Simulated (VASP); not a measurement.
# MgS (F-43m) in VASP: further runs

MgS is run at these levels: PBEsol; tasks: single point.

Everything below comes from runs of VASP 6.6.1. Logs are shortened: lines on timing, memory, paths and dates and some standing lists are left out, and cuts for length are marked.

**1. The cell of the first run**

Symmetry: F-43m, No. 216, cubic system. The conventional cell has a = 5.595 Å, b = 5.595 Å, c = 5.595 Å, α = 90.00°, β = 90.00°, γ = 90.00°. Within 3.2 Å of Mg (site symmetry -43m) lie 4 S at 2.42 Å. S (site symmetry -43m) has 4 Mg at 2.42 Å within 3.2 Å.

**2. Single point, PBEsol**

The input, INCAR:

```
SYSTEM = MgS
ALGO = Normal ; EDIFF = 1E-6
ENCUT = 600 ; GGA = PS
GGA_COMPAT = .FALSE. ; ISIF = 2
ISMEAR = 0 ; LASPH = .TRUE.
LCHARG = .FALSE. ; LREAL = .FALSE.
LWAVE = .FALSE. ; NBANDS = 11
NELM = 120 ; PREC = Accurate
SIGMA = 0.01
```

The input, KPOINTS:

```
k-points
0
G
  6 6 6
  0 0 0
```

The input, POSCAR:

```
MgS
1.0
    0.0000000000      2.7974445220      2.7974445220
    2.7974445220      0.0000000000      2.7974445220
    2.7974445220      2.7974445220      0.0000000000
Mg S
1 1
Direct
    0.0000000000      0.0000000000      0.0000000000
    0.2500000000      0.2500000000      0.2500000000
```

Potentials or basis: VASP PAW PBE potentials, release 64 (Mg, S).

Launch:

```console
$ cat potpaw_PBE.64/Mg/POTCAR potpaw_PBE.64/S/POTCAR > POTCAR
$ mpirun -np 1 vasp_std > vasp.out
```

OUTCAR:

```text
SYSTEM = MgS
   EDIFF = 1E-6
   ENCUT = 600
   GGA = PS
   ISIF = 2
   ISMEAR = 0
   LASPH = .TRUE.
   LREAL = .FALSE.
   NELM = 120
   PREC = Accurate

 ion  position               nearest neighbor table
   1  0.000  0.000  0.000-   2 2.42   2 2.42   2 2.42   2 2.42
   2  0.250  0.250  0.250-   1 2.42   1 2.42   1 2.42   1 2.42

  LATTYP: Found a face centered cubic cell.
 ALAT       =     5.5948890440

  Lattice vectors:

 A1 = (   0.0000000000,   2.7974445220,   2.7974445220)
 A2 = (   2.7974445220,   0.0000000000,   2.7974445220)
 A3 = (   2.7974445220,   2.7974445220,   0.0000000000)

Analysis of symmetry for initial positions (statically):
=====================================================================
 Subroutine PRICEL returns:
 Original cell was already a primitive cell.

 Routine SETGRP: Setting up the symmetry group for a
 face centered cubic supercell.

 Subroutine GETGRP returns: Found 24 space group operations
 (whereof 24 operations were pure point group operations)
 out of a pool of 48 trial point group operations.

The static configuration has the point symmetry T_d .

Analysis of symmetry for dynamics (positions and initial velocities):
=====================================================================
 Subroutine PRICEL returns:
 Original cell was already a primitive cell.

 Routine SETGRP: Setting up the symmetry group for a
 face centered cubic supercell.

 Subroutine GETGRP returns: Found 24 space group operations
 (whereof 24 operations were pure point group operations)
 out of a pool of 48 trial point group operations.

The dynamic configuration has the point symmetry T_d .

 Subroutine INISYM returns: Found 24 space group operations
 (whereof 24 operations are pure point group operations),
 and found     1 'primitive' translations

----------------------------------------------------------------------------------------

                                     Primitive cell

  volume of cell :      43.7839

  direct lattice vectors                    reciprocal lattice vectors
     0.000000000  2.797444522  2.797444522    -0.178734554  0.178734554  0.178734554
     2.797444522  0.000000000  2.797444522     0.178734554 -0.178734554  0.178734554
     2.797444522  2.797444522  0.000000000     0.178734554  0.178734554 -0.178734554

  length of vectors
     3.956183983  3.956183983  3.956183983     0.309577329  0.309577329  0.309577329

  position of ions in fractional coordinates (direct lattice)
     0.000000000  0.000000000  0.000000000
     0.250000000  0.250000000  0.250000000

  ion indices of the primitive-cell ions
   primitive index   ion index
                 1           1
                 2           2

----------------------------------------------------------------------------------------

 KPOINTS: k-points

Automatic generation of k-mesh.
 Grid dimensions read from file:
 generate k-points for:    6    6    6

 Generating k-lattice:

  Cartesian coordinates                     Fractional coordinates (reciprocal lattice)
    -0.029789092  0.029789092  0.029789092     0.166666667  0.000000000  0.000000000
     0.029789092 -0.029789092  0.029789092     0.000000000  0.166666667  0.000000000
     0.029789092  0.029789092 -0.029789092     0.000000000  0.000000000  0.166666667

  Length of vectors
     0.051596222  0.051596222  0.051596222

  Shift w.r.t. Gamma in fractional coordinates (k-lattice)
     0.000000000  0.000000000  0.000000000

 Subroutine IBZKPT returns following result:
 ===========================================

 Found     16 irreducible k-points:

 Following reciprocal coordinates:
            Coordinates               Weight
  0.000000  0.000000  0.000000      1.000000
  0.166667  0.000000  0.000000      8.000000
  0.333333  0.000000  0.000000      8.000000
  0.500000  0.000000  0.000000      4.000000
  0.166667  0.166667  0.000000      6.000000
  0.333333  0.166667  0.000000     24.000000
[... 8 lines left out ...]
 -0.333333  0.333333  0.166667     24.000000
 -0.333333  0.500000  0.166667     12.000000
   k-points           NKPTS =     16   k-points in BZ     NKDIM =     16   number of bands    NBANDS=     11
   number of dos      NEDOS =    301   number of ions     NIONS =      2
   total plane-waves  NPLWV =  32768
   dimension x,y,z NGX =    32 NGY =   32 NGZ =   32
   dimension x,y,z NGXF=    64 NGYF=   64 NGZF=   64
   ions per type =               1   1
   NGX,Y,Z   is equivalent  to a cutoff of  13.45, 13.45, 13.45 a.u.
   NGXF,Y,Z  is equivalent  to a cutoff of  26.89, 26.89, 26.89 a.u.
 SYSTEM =  MgS
   PREC   = accura    normal or accurate (medium, high low for compatibility)
   ISTART =      0    job   : 0-new  1-cont  2-samecut
   ICHARG =      2    charge: 1-file 2-atom 10-const
   ISPIN  =      1    spin polarized calculation?
   LNONCOLLINEAR =      F non collinear calculations
   LSORBIT =      F    spin-orbit coupling
   LASPH  =      T    aspherical Exc in radial PAW
   ENCUT  =  600.0 eV  44.10 Ry    6.64 a.u.   7.90  7.90  7.90*2*pi/ulx,y,z
   NELM   =    120;   NELMIN=  2; NELMDL= -5     # of ELM steps
   EDIFF  = 0.1E-05   stopping-criterion for ELM
   LREAL  =      F    real-space projection
   EDIFFG = 0.1E-04   stopping-criterion for IOM
   NSW    =      0    number of steps for IOM
   IBRION =     -1    ionic relax: 0-MD 1-quasi-New 2-CG
   NFREE  =      0    steps in history (QN), initial steepest desc. (CG)
   ISIF   =      2    stress and relaxation
   ISYM   =      2    0-nonsym 1-usesym 2-fastsym
   POTIM  = 0.5000    time-step for ionic-motion
   TEBEG  =    0.0;   TEEND  =   0.0 temperature during run
   PSTRESS=    0.0 pullay stress
   NELECT =       8.0000    total number of electrons
   NUPDOWN=      -1.0000    fix difference up-down
   EMIN   =  10.00;   EMAX   =-10.00  energy-range for DOS
   EFERMI =   0.00;   METHOD = LEGACY
   ISMEAR =     0;   SIGMA  =   0.01  broadening in eV -4-tet -1-fermi 0-gaus
   EFERMI_NEDOS =   21; number of points for ismear=-14 and -15
   IALGO  =     38    algorithm
   IMIX   =      4    mixing-type and parameters
     AMIX     =   0.40;   BMIX     =  1.00
     AMIX_MAG =   1.60;   BMIX_MAG =  1.00
  volume/ion in A,a.u.               =      21.89       147.73
  Fermi-wavevector in a.u.,A,eV,Ry     =   0.928966  1.755492 11.741537  0.862979
  Thomas-Fermi vector in A             =   2.055199
   LORBIT       =      0    0 simple, 1 ext, 2 COOP (PROOUT), +10 PAW based schemes
   GGA     = PS    functional components
   LHFCALC =     F    Hartree Fock is set to
   AEXX    =    0.0000 exact exchange contribution
   IVDW    =     0    specifies the selected vdW correction
   LEPSILON=     F    determine dielectric tensor
   LRPA    =     F    only Hartree local field effects (RPA)
 non-spin polarized calculation
 Gauss-broadening in eV      SIGMA  =   0.01
  energy-cutoff  :      600.00
  volume of cell :       43.78
 maximum number of plane-waves:      1476
   NGX = 15   NGY = 15   NGZ = 15

 number of electron       7.9999999 magnetization

 Free energy of the ion-electron system (eV)
  ---------------------------------------------------
  ext. energy  EPLUGINS =         0.00000000
  ---------------------------------------------------
  free energy    TOTEN  =        -8.91023071 eV

  energy without entropy =       -8.91023071  energy(sigma->0) =       -8.91023071

 E-fermi :   1.3206     XC(G=0):  -8.7151

 val. band max:        1.2287964068   @ k =   0.0000   0.0000   0.0000
 cond. band min:       4.7005347371   @ k =   0.0000   0.0000   0.0000
 fundamental gap:      3.4717383304
 Fermi energy:         1.3206096377

 k-point     1 :       0.0000    0.0000    0.0000
  band No.  band energies     occupation
      1     -10.1623      2.00000
      2       1.2288      2.00000
      3       1.2288      2.00000
      4       1.2288      2.00000
      5       4.7005      0.00000
      6       9.1915      0.00000
      7       9.1915      0.00000
      8       9.1915      0.00000
      9      12.0864      0.00000
     10      12.0864      0.00000
     11      15.0641      0.00000

 k-point     2 :       0.1667    0.0000    0.0000
  band No.  band energies     occupation
      1      -9.9976      2.00000
      2       0.0996      2.00000
      3       1.1347      2.00000
      4       1.1347      2.00000
      5       5.7289      0.00000
      6       8.9514      0.00000
      7       9.4503      0.00000
      8       9.4503      0.00000
      9      11.4624      0.00000
     10      11.4624      0.00000
     11      13.9788      0.00000

 k-point     3 :       0.3333    0.0000    0.0000
  band No.  band energies     occupation
      1      -9.6263      2.00000
      2      -1.4329      2.00000
      3       0.9646      2.00000
      4       0.9646      2.00000
      5       6.3878      0.00000
      6       9.1262      0.00000
      7       9.1262      0.00000
      8       9.4383      0.00000
      9      12.4771      0.00000
     10      12.4771      0.00000
     11      13.3660      0.00000

 k-point     4 :       0.5000    0.0000    0.0000
  band No.  band energies     occupation
      1      -9.4128      2.00000
      2      -2.0797      2.00000
      3       0.8871      2.00000
      4       0.8871      2.00000
      5       6.3500      0.00000
      6       8.8184      0.00000
      7       8.8184      0.00000
      8       9.8205      0.00000
      9      14.2160      0.00000
     10      14.5237      0.00000
     11      14.5237      0.00000

 k-point     5 :       0.1667    0.1667    0.0000
  band No.  band energies     occupation
      1      -9.9430      2.00000
      2       0.1321      2.00000
      3       0.9089      2.00000
      4       0.9089      2.00000
      5       6.0549      0.00000
      6       8.3257      0.00000
      7       9.9544      0.00000
      8       9.9544      0.00000
      9       9.9915      0.00000
     10      12.5672      0.00000
     11      15.9886      0.00000
[... 99 lines left out ...]
 k-point    13 :       0.5000    0.5000    0.0000
  band No.  band energies     occupation
      1      -9.1707      2.00000
      2      -1.7265      2.00000
      3       0.1369      2.00000
      4       0.1369      2.00000
      5       4.9059      0.00000
      6       6.8172      0.00000
      7      12.6055      0.00000
      8      13.6779      0.00000
      9      13.6779      0.00000
     10      15.2859      0.00000
     11      15.3242      0.00000

 k-point    14 :       0.5000    0.3333    0.1667
  band No.  band energies     occupation
      1      -9.3721      2.00000
      2      -1.3402      2.00000
      3      -0.1654      2.00000
      4       0.4922      2.00000
      5       6.8062      0.00000
      6       8.3686      0.00000
      7       8.7338      0.00000
      8      11.1003      0.00000
      9      11.9955      0.00000
     10      14.9398      0.00000
     11      15.7430      0.00000

 k-point    15 :      -0.3333    0.3333    0.1667
  band No.  band energies     occupation
      1      -9.2270      2.00000
      2      -1.4505      2.00000
      3      -0.5390      2.00000
      4       0.2748      2.00000
      5       6.8733      0.00000
      6       8.2966      0.00000
      7       9.7265      0.00000
      8      10.5560      0.00000
      9      12.5679      0.00000
     10      14.3964      0.00000
     11      15.6985      0.00000

 k-point    16 :      -0.3333    0.5000    0.1667
  band No.  band energies     occupation
      1      -9.1630      2.00000
      2      -1.3993      2.00000
      3      -0.4279      2.00000
      4      -0.1195      2.00000
      5       6.0593      0.00000
      6       8.0794      0.00000
      7      10.6663      0.00000
      8      10.7428      0.00000
      9      13.9425      0.00000
     10      15.2122      0.00000
     11      15.2740      0.00000

------------------------ aborting loop because EDIFF is reached ----------------------------------------

  FORCE on cell =-STRESS in cart. coord.  units (eV):
  Direction    XX          YY          ZZ          XY          YZ          ZX
  --------------------------------------------------------------------------------------
  -------------------------------------------------------------------------------------
  Total        0.4946936      0.4946936      0.4946936      0.0000000      0.0000000     -0.0000000
  in kB       18.1022437     18.1022437     18.1022437      0.0000000      0.0000000     -0.0000000
  external PRESSURE =      18.1022437 kB  Pullay stress =       0.0000000 kB

 VOLUME and BASIS-vectors are now :
 -----------------------------------------------------------------------------
  energy-cutoff  :      600.00
  volume of cell :       43.78
      direct lattice vectors                 reciprocal lattice vectors
     0.000000000  2.797444522  2.797444522    -0.178734554  0.178734554  0.178734554
     2.797444522  0.000000000  2.797444522     0.178734554 -0.178734554  0.178734554
     2.797444522  2.797444522  0.000000000     0.178734554  0.178734554 -0.178734554

 POSITION                                       TOTAL-FORCE (eV/Angst)
 -----------------------------------------------------------------------------------
      0.00000      0.00000      0.00000         0.000000      0.000000      0.000000
      1.39872      1.39872      1.39872        -0.000000     -0.000000     -0.000000
 -----------------------------------------------------------------------------------
    total drift:                               -0.000000     -0.000000     -0.000000

  FREE ENERGIE OF THE ION-ELECTRON SYSTEM (eV)
  ---------------------------------------------------
  free  energy   TOTEN  =        -8.9102307068 eV

  energy  without entropy=       -8.9102307068  energy(sigma->0) =       -8.91023071
```

It took 7.3 s on 1 thread of Intel Xeon (Emerald Rapids), shared host; peak memory 0.17 GiB.

What came out:

- Free energy: -8.9102 eV
- Pressure: 1.8 GPa
- Band gap on the k mesh: 3.47 eV

Levels at points of the mesh, in eV from the valence-band top:
```csv
k point,band 1,band 2,band 3,band 4,band 5,band 6,band 7,band 8,band 9
"(0.00, 0.00, 0.00)",-11.39,0.00,0.00,0.00,3.47,7.96,7.96,7.96,10.86
"(0.50, 0.00, 0.00)",-10.64,-3.31,-0.34,-0.34,5.12,7.59,7.59,8.59,12.99
"(0.50, 0.50, 0.00)",-10.40,-2.96,-1.09,-1.09,3.68,5.59,11.38,12.45,12.45
```

Caveat: the PAW data sets were made with another functional, which shifts forces and pressure a little. A k mesh can miss the band edges.

**3. Single point, PBEsol**

The input, INCAR:

```
ALGO = Normal
EDIFF = 1E-6
ENCUT = 600
GGA = PS
GGA_COMPAT = F
ISIF = 2
ISMEAR = 0
LASPH = T
LCHARG = F
LREAL = F
LWAVE = F
NBANDS = 11
NELM = 120
PREC = Accurate
SIGMA = 0.01
```

The input, KPOINTS:

```
k-points
0
Gamma
  6 6 6
```

POSCAR is that of step 2.

Potentials or basis: VASP PAW PBE potentials, release 64 (Mg, S).

Launch:

```console
$ cat potpaw_PBE.64/Mg/POTCAR potpaw_PBE.64/S/POTCAR > POTCAR
$ mpirun -np 1 vasp_std > vasp.out
```

Run time: 6.4 s. Hardware: 1 thread of Intel Xeon 8481C, shared host; peak memory 0.17 GiB.

The run converged. Its results:

```
Free energy            : -8.9102 eV
Pressure               : 1.8 GPa
Band gap on the k mesh : 3.47 eV
```

Levels at points of the mesh, in eV from the valence-band top:
```
           k point  band 1  band 2  band 3  band 4  band 5  band 6  band 7  band 8
(0.00, 0.00, 0.00)  -11.39    0.00    0.00    0.00    3.47    7.96    7.96    7.96
(0.50, 0.00, 0.00)  -10.64   -3.31   -0.34   -0.34    5.12    7.59    7.59    8.59
(0.50, 0.50, 0.00)  -10.40   -2.96   -1.09   -1.09    3.68    5.59   11.38   12.45
```

Caveat: the PAW data sets were made with another functional, which shifts forces and pressure a little.
